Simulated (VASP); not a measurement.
# Fe (Fm-3m) in VASP: further runs

Fe is run at these levels: PBEsol; tasks: single point.

Program: VASP 6.6.1. These are calculated values, not measurements. Logs are shortened: lines on timing, memory, paths and dates and some standing lists are left out, and cuts for length are marked.

## (1) The cell of the first run

The structure is cubic, space group Fm-3m (No. 225). Conventional cell: a = 3.623 Å, b = 3.623 Å, c = 3.623 Å, α = 90.00°, β = 90.00°, γ = 90.00°. Fe (site symmetry m-3m) has 12 Fe at 2.56 Å within 3.4 Å.

This isn't the form of Fe at room conditions, which is bcc.

## (2) Single point, PBEsol

INCAR

```
SYSTEM = Fe
PREC = Accurate
ENCUT = 520
EDIFF = 1E-7
ISMEAR = 0
SIGMA = 0.1
LREAL = .False.
LASPH = .True.
NELM = 80
ALGO = Normal
ISIF = 2
LWAVE = .False.
LCHARG = .True.
GGA = PS
LELF = .True.
LVHAR = .True.
NBANDS = 15
ISYM = 0
```

KPOINTS

```
regular mesh
0
Gamma
  8 10 13
  0 0 0
```

POSCAR

```
Fe
1.0
   -1.8113300000     -1.8113300000     -3.6226600000
    1.8113300000     -1.8113300000      0.0000000000
   -1.8113300000     -1.8113300000      0.0000000000
Fe
2
Direct
    0.0000000000      0.0000000000      0.0000000000
    0.5000000000      0.5000000000      0.0000000000
```

Potentials or basis: VASP PAW PBE potentials, release 64 (Fe).

Command:

```console
$ cat potpaw_PBE.64/Fe/POTCAR > POTCAR
$ mpirun -np 1 vasp_std > vasp.out
```

OUTCAR:

```text
SYSTEM = Fe
   PREC = Accurate
   ENCUT = 520
   EDIFF = 1E-7
   ISMEAR = 0
   LREAL = .False.
   LASPH = .True.
   NELM = 80
   ISIF = 2
   GGA = PS
   ISYM = 0

 ion  position               nearest neighbor table
   1  0.000  0.000  0.000-   2 2.56   2 2.56   2 2.56   2 2.56   2 2.56   2 2.56   2 2.56   2 2.56

   2  0.500  0.500  0.000-   1 2.56   1 2.56   1 2.56   1 2.56   1 2.56   1 2.56   1 2.56   1 2.56

IMPORTANT INFORMATION: All symmetrisations will be switched off!
NOSYMM: (Re-)initialisation of all symmetry stuff for point group C_1.

----------------------------------------------------------------------------------------

                                     Primitive cell

  volume of cell :      23.7713

  direct lattice vectors                    reciprocal lattice vectors
    -1.811330000 -1.811330000 -3.622660000     0.000000000  0.000000000 -0.276040258
     1.811330000 -1.811330000  0.000000000     0.276040258 -0.276040258  0.000000000
    -1.811330000 -1.811330000  0.000000000    -0.276040258 -0.276040258  0.276040258

  length of vectors
     4.436834256  2.561607452  2.561607452     0.276040258  0.390379876  0.478115751

  position of ions in fractional coordinates (direct lattice)
     0.000000000  0.000000000  0.000000000
     0.500000000  0.500000000  0.000000000

  ion indices of the primitive-cell ions
   primitive index   ion index
                 1           1
                 2           2

----------------------------------------------------------------------------------------

 KPOINTS: regular mesh

Automatic generation of k-mesh.
 Grid dimensions read from file:
 generate k-points for:    8   10   13

 Generating k-lattice:

  Cartesian coordinates                     Fractional coordinates (reciprocal lattice)
     0.000000000  0.000000000 -0.034505032     0.125000000  0.000000000  0.000000000
     0.027604026 -0.027604026  0.000000000     0.000000000  0.100000000  0.000000000
    -0.021233866 -0.021233866  0.021233866     0.000000000  0.000000000  0.076923077

  Length of vectors
     0.034505032  0.039037988  0.036778135

  Shift w.r.t. Gamma in fractional coordinates (k-lattice)
     0.000000000  0.000000000  0.000000000

 -----------------------------------------------------------------------------
|                                                                             |
|           W    W    AA    RRRRR   N    N  II  N    N   GGGG   !!!           |
|           W    W   A  A   R    R  NN   N  II  NN   N  G    G  !!!           |
|           W    W  A    A  R    R  N N  N  II  N N  N  G       !!!           |
|           W WW W  AAAAAA  RRRRR   N  N N  II  N  N N  G  GGG   !            |
|           WW  WW  A    A  R   R   N   NN  II  N   NN  G    G                |
|           W    W  A    A  R    R  N    N  II  N    N   GGGG   !!!           |
|                                                                             |
|     Your reciprocal lattice and k-lattice belong to different lattice       |
|     classes:                                                                |
|                                                                             |
|        The reciprocal lattice is simple tetragonal,                         |
|        whereas your k-lattice is simple monoclinic.                         |
|                                                                             |
|     Results are often still useful ...                                      |
|                                                                             |
 -----------------------------------------------------------------------------

 WARNING: IBZKPT: internal override: KBLOWUP is changed to .FALSE.
      ... skipping the blow-up phase ...

 Subroutine IBZKPT returns following result:
 ===========================================

 Found    522 irreducible k-points:

 Following reciprocal coordinates:
            Coordinates               Weight
  0.000000  0.000000  0.000000      1.000000
  0.125000  0.000000  0.000000      2.000000
  0.250000  0.000000  0.000000      2.000000
  0.375000  0.000000  0.000000      2.000000
  0.500000  0.000000  0.000000      1.000000
  0.000000  0.100000  0.000000      2.000000
[... 16 lines left out ...]
  0.125000  0.300000  0.000000      2.000000
  0.250000  0.300000  0.000000      2.000000
 [... further k-points ...]
   k-points           NKPTS =    522   k-points in BZ     NKDIM =    522   number of bands    NBANDS=     15
   number of dos      NEDOS =    301   number of ions     NIONS =      2
   total plane-waves  NPLWV =  14400
   dimension x,y,z NGX =    36 NGY =   20 NGZ =   20
   dimension x,y,z NGXF=    72 NGYF=   40 NGZF=   40
   ions per type =               2
   NGX,Y,Z   is equivalent  to a cutoff of  13.49, 12.98, 12.98 a.u.
   NGXF,Y,Z  is equivalent  to a cutoff of  26.98, 25.96, 25.96 a.u.
 SYSTEM =  Fe
   PREC   = accura    normal or accurate (medium, high low for compatibility)
   ISTART =      0    job   : 0-new  1-cont  2-samecut
   ICHARG =      2    charge: 1-file 2-atom 10-const
   ISPIN  =      1    spin polarized calculation?
   LNONCOLLINEAR =      F non collinear calculations
   LSORBIT =      F    spin-orbit coupling
   LASPH  =      T    aspherical Exc in radial PAW
   ENCUT  =  520.0 eV  38.22 Ry    6.18 a.u.   8.25  4.76  4.76*2*pi/ulx,y,z
   NELM   =     80;   NELMIN=  2; NELMDL= -5     # of ELM steps
   EDIFF  = 0.1E-06   stopping-criterion for ELM
   LREAL  =      F    real-space projection
   EDIFFG = 0.1E-05   stopping-criterion for IOM
   NSW    =      0    number of steps for IOM
   IBRION =     -1    ionic relax: 0-MD 1-quasi-New 2-CG
   NFREE  =      0    steps in history (QN), initial steepest desc. (CG)
   ISIF   =      2    stress and relaxation
   ISYM   =      0    0-nonsym 1-usesym 2-fastsym
   POTIM  = 0.5000    time-step for ionic-motion
   TEBEG  =    0.0;   TEEND  =   0.0 temperature during run
   PSTRESS=    0.0 pullay stress
   NELECT =      16.0000    total number of electrons
   NUPDOWN=      -1.0000    fix difference up-down
   EMIN   =  10.00;   EMAX   =-10.00  energy-range for DOS
   EFERMI =   0.00;   METHOD = LEGACY
   ISMEAR =     0;   SIGMA  =   0.10  broadening in eV -4-tet -1-fermi 0-gaus
   EFERMI_NEDOS =   21; number of points for ismear=-14 and -15
   IALGO  =     38    algorithm
   IMIX   =      4    mixing-type and parameters
     AMIX     =   0.40;   BMIX     =  1.00
     AMIX_MAG =   1.60;   BMIX_MAG =  1.00
  volume/ion in A,a.u.               =      11.89        80.21
  Fermi-wavevector in a.u.,A,eV,Ry     =   1.434709  2.711207 28.006107  2.058391
  Thomas-Fermi vector in A             =   2.554088
   LORBIT       =      0    0 simple, 1 ext, 2 COOP (PROOUT), +10 PAW based schemes
   GGA     = PS    functional components
   LHFCALC =     F    Hartree Fock is set to
   AEXX    =    0.0000 exact exchange contribution
   IVDW    =     0    specifies the selected vdW correction
   LEPSILON=     F    determine dielectric tensor
   LRPA    =     F    only Hartree local field effects (RPA)
 non-spin polarized calculation
 Gauss-broadening in eV      SIGMA  =   0.10
  energy-cutoff  :      520.00
  volume of cell :       23.77
 maximum number of plane-waves:       664
 NGX is ok and might be reduce to    36
   NGX = 17   NGY =  9   NGZ =  9

 number of electron      15.9999999 magnetization

 Free energy of the ion-electron system (eV)
  ---------------------------------------------------
  ext. energy  EPLUGINS =         0.00000000
  ---------------------------------------------------
  free energy    TOTEN  =       -17.12477779 eV

  energy without entropy =      -17.10055356  energy(sigma->0) =      -17.11266568

 E-fermi :   5.0855     XC(G=0): -13.0724

 val. band max:        5.0801603385   @ k =   0.5000   0.5000   0.3846
 cond. band min:       5.0915253569   @ k =   0.5000  -0.2000   0.4615
 fundamental gap:      0.0113650184
 Fermi energy:         5.0854721786

 k-point     1 :       0.0000    0.0000    0.0000
  band No.  band energies     occupation
      1      -2.9467      2.00000
      2       1.0549      2.00000
      3       1.6835      2.00000
      4       3.7601      2.00000
      5       3.7621      2.00000
      6       3.7631      2.00000
      7       5.0155      1.67740
      8       5.0170      1.66697
      9       5.8489      0.00000
     10       6.0897      0.00000
     11       6.0909      0.00000
     12       7.9585      0.00000
     13      15.2328      0.00000
     14      19.7171      0.00000
     15      19.7171      0.00000

 k-point     2 :       0.1250    0.0000    0.0000
  band No.  band energies     occupation
      1      -2.7496      2.00000
      2       1.0756      2.00000
      3       1.7544      2.00000
      4       3.6715      2.00000
      5       3.8276      2.00000
      6       3.8287      2.00000
      7       4.9353      1.96626
      8       5.0461      1.42272
      9       5.8160      0.00000
     10       5.9658      0.00000
     11       5.9671      0.00000
     12       7.1495      0.00000
     13      16.3493      0.00000
     14      20.0387      0.00000
     15      20.0387      0.00000
[... 365 lines left out ...]
      3       2.3921      2.00000
      4       3.2159      2.00000
      5       3.6666      2.00000
      6       3.9578      2.00000
      7       4.1186      2.00000
      8       4.8126      1.99989
      9       4.8178      1.99985
     10       5.4396      0.00000
     11       5.7636      0.00000
     12      10.6571      0.00000
     13      12.4834      0.00000
     14      17.5359      0.00000
     15      20.2630      0.00000

 k-point    24 :       0.2500    0.3000    0.0000
  band No.  band energies     occupation
      1      -0.3225      2.00000
      2       1.8228      2.00000
      3       2.6499      2.00000
      4       3.3367      2.00000
      5       3.6504      2.00000
      6       3.9444      2.00000
      7       3.9580      2.00000
      8       4.4951      2.00000
      9       5.1720      0.22126
     10       5.3322      0.00048
     11       5.8930      0.00000
     12       8.8021      0.00000
     13      13.0246      0.00000
     14      18.2795      0.00000
     15      20.2569      0.00000

 [... further k-points ...]

------------------------ aborting loop because EDIFF is reached ----------------------------------------

  FORCE on cell =-STRESS in cart. coord.  units (eV):
  Direction    XX          YY          ZZ          XY          YZ          ZX
  --------------------------------------------------------------------------------------
  -------------------------------------------------------------------------------------
  Total       -5.6774509     -5.6774503     -5.7397886     -0.0027726      0.0072569      0.0072560
  in kB     -382.6583863   -382.6583456   -386.8599296     -0.1868744      0.4891108      0.4890538
  external PRESSURE =    -384.0588872 kB  Pullay stress =       0.0000000 kB

 VOLUME and BASIS-vectors are now :
 -----------------------------------------------------------------------------
  energy-cutoff  :      520.00
  volume of cell :       23.77
      direct lattice vectors                 reciprocal lattice vectors
    -1.811330000 -1.811330000 -3.622660000     0.000000000  0.000000000 -0.276040258
     1.811330000 -1.811330000  0.000000000     0.276040258 -0.276040258  0.000000000
    -1.811330000 -1.811330000  0.000000000    -0.276040258 -0.276040258  0.276040258

 POSITION                                       TOTAL-FORCE (eV/Angst)
 -----------------------------------------------------------------------------------
      0.00000      0.00000      0.00000         0.000000      0.000000     -0.000000
      0.00000     -1.81133     -1.81133        -0.000000     -0.000000      0.000000
 -----------------------------------------------------------------------------------
    total drift:                               -0.000000      0.000000      0.000000

  FREE ENERGIE OF THE ION-ELECTRON SYSTEM (eV)
  ---------------------------------------------------
  free  energy   TOTEN  =       -17.1247777890 eV

  energy  without entropy=      -17.1005535621  energy(sigma->0) =      -17.11266568
```

It took 2.8 min on 1 thread of Intel Xeon Platinum 8259CL at 2.50GHz (Skylake/Cascade Lake), shared host; peak memory 0.27 GiB.

What came out:

```
Free energy            : -17.1248 eV
Pressure               : -38.4 GPa
Band gap on the k mesh : zero (bands 8 and 9 overlap by 1.27 eV)
```

Caveat: the cell stands under tension; the PAW data sets were made with another functional, which shifts forces and pressure a little; the run has no spin polarisation. Spin polarisation is off, so any magnetic state and its effect on volume and gap are missing.

(Part 1 of 2 ends here.)
